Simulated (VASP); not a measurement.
Input of a VASP 6.6.1 run:

Contents of INCAR:

```
SYSTEM = Ge2Pt3
PREC     = Accurate       ! precision mode
ENCUT    = 500            ! plane-wave cutoff, eV
EDIFF    = 1E-6           ! SCF threshold, eV
ISMEAR   = 0              ! smearing method
SIGMA    = 0.2            ! smearing width, eV
LREAL    = .FALSE.        ! projectors in reciprocal space
LASPH    = .TRUE.         ! aspherical terms in the spheres
NELM     = 120            ! most SCF steps
ALGO     = Normal         ! electronic algorithm
ISIF     = 2              ! what is computed and relaxed
LWAVE    = .FALSE.        ! write WAVECAR
LCHARG   = .FALSE.        ! write CHGCAR
GGA      = PE             ! functional
NBANDS   = 69             ! bands
GGA_COMPAT= .FALSE.
```

KPOINTS

```
regular mesh
0
G
  3 3 5
  0 0 0
```

The input POSCAR:

```
Ge2Pt3
1.0
    7.0860449574      0.0000000000      0.0000000000
    0.0000000000      7.0860449574      0.0000000000
    0.0000000000      0.0000000000      3.2052847233
Ge Pt
4 6
Direct
    0.3440166838      0.8440166838      0.0000000000
    0.6559833162      0.1559833162      0.0000000000
    0.1559833162      0.3440166838      0.0000000000
    0.8440166838      0.6559833162      0.0000000000
    0.8599159674      0.3599159674      0.5000000000
    0.1400840326      0.6400840326      0.5000000000
    0.3599159674      0.1400840326      0.5000000000
    0.6400840326      0.8599159674      0.5000000000
    0.5000000000      0.5000000000      0.0000000000
    0.0000000000      0.0000000000      0.0000000000
```

Potentials or basis: VASP PAW PBE potentials, release 64 (Ge_d, Pt).

Run with:

```sh
$ cat potpaw_PBE.64/Ge_d/POTCAR potpaw_PBE.64/Pt/POTCAR > POTCAR
$ mpirun -np 1 vasp_std > vasp.out
```

Question: Estimate the largest force.

Answer: 0.037 eV/Å.

Question: What does it give for the band gap on the k mesh?

Answer: Zero (bands 58 and 59 overlap by 0.48 eV).

Forces on the atoms (eV/Å):
```
Ge  -0.018 -0.018  0.000
Ge   0.018  0.018  0.000
Ge   0.018 -0.018  0.000
Ge  -0.018  0.018  0.000
Pt  -0.026 -0.026  0.000
Pt   0.026  0.026  0.000
Pt  -0.026  0.026  0.000
Pt   0.026 -0.026  0.000
Pt   0.000  0.000  0.000
Pt   0.000  0.000  0.000
```

Caveat: the k points lie up to 0.39 Å⁻¹ apart; spin-orbit coupling is left out, which moves the levels of the heavy elements.

Timing: the PBE single point behind this (10 atoms in its input) took 2 min of wall time on one MPI rank of Intel Xeon (Emerald Rapids). The host was shared with other jobs, which can slow a run.
